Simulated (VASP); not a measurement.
The system is BeSiSb2.

```
CELL_PARAMETERS angstrom
4.12185 0.00000 0.00000
0.00000 4.12185 0.00000
0.00000 0.00000 5.77921
ATOMIC_POSITIONS crystal
Be 0.00000 0.00000 0.00000
Sb 0.00000 0.50000 0.22621
Sb 0.50000 0.00000 0.77379
Si 0.50000 0.50000 0.50000
```

Base run:

| Quantity | Value |
| --- | --- |
| Program | VASP 6.6.1 |
| Functional | PBE |
| Potentials or basis | VASP PAW PBE potentials, release 64 (Be, Sb, Si) |
| Cutoff | 520 eV |
| k mesh | 6 × 6 × 4 |
| Occupations | fermi-dirac, width 0.02 eV |
| Spin | no spin polarisation |

Its results: band gap on the k mesh zero (bands 8 and 9 overlap by 0.09 eV); pressure 1.2 GPa; largest force 0.220 eV/Å.

**Question.** The run is repeated on the same cell with these changes: functional from PBE to r2SCAN. What comes out?

**Answer.** Band gap on the k mesh 0.07 eV (least direct gap 0.56 eV); pressure 0.3 GPa; largest force 0.027 eV/Å.

Caveats: semilocal functionals underestimate gaps, and a narrow one can read as zero; spin-orbit coupling is left out, which moves the levels of the heavy elements; the PAW data sets were made with another functional, which shifts forces and pressure a little (at least some runs).

A k mesh can miss the band edges.

Wall-clock times with 4 atoms in the input: PBE single point, 33 s; r2SCAN single point, 90 s. They ran on one MPI rank of Intel Xeon 8481C. Launch command: `mpirun -np 1 vasp_std > vasp.out`. The times give a sense of scale, and aren't a controlled comparison. The hosts were shared with other jobs.
